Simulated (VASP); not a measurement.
Set up this calculation in VASP 6.6.1, as the native input.

```yaml
Task: electric field gradients
Functional: PBE
Potentials_or_basis: VASP PAW PBE potentials, release 64 (Lu)
Cutoff: 520 eV
k_mesh: 11 × 11 × 11
Occupations: fermi-dirac, width 0.03 eV
Spin: no spin polarisation
Dipole_correction: no
Further_INCAR_settings: ALGO = Normal; EDIFF = 1e-08; NBANDS = 32
```

The structure of Lu lies in POSCAR:

```
Lu
1.0
    0.0000000000      3.7238095149      3.7238095149
    3.7238095149      0.0000000000      3.7238095149
    3.7238095149      3.7238095149      0.0000000000
Lu
2
Direct
    0.0000000000      0.0000000000      0.0000000000
    0.2500000000      0.2500000000      0.2500000000
```

This isn't the form of Lu at room conditions, which is hcp.

The input as run:

INCAR

```
ALGO = Normal
EDIFF = 1E-8
ENCUT = 520
GGA = PE
ISIF = 2
ISMEAR = -1
LASPH = True
LCHARG = False
LEFG = True
LREAL = False
LWAVE = False
NBANDS = 32
NELM = 100
PREC = Accurate
SIGMA = 0.03
```

KPOINTS

```
k-points
0
Gamma
  11 11 11
```

Potentials or basis: VASP PAW PBE potentials, release 64 (Lu).

The run is started by

```bash
$ cat potpaw_PBE.64/Lu/POTCAR > POTCAR
$ mpirun -np 1 vasp_std > vasp.out
```

Results of the run:

* Pressure: -0.3 GPa
* Band gap on the k mesh: zero (bands 25 and 26 overlap by 1.01 eV)
* Largest electric field gradient by atom: zero within the noise of the run

Caveat: spin-orbit coupling is left out, which moves the levels of the heavy elements.

Run time: 2.9 min on 1 thread of Intel(R) Xeon(R) Platinum 8559C (Emerald Rapids), on a shared host, peak memory 0.33 GiB.
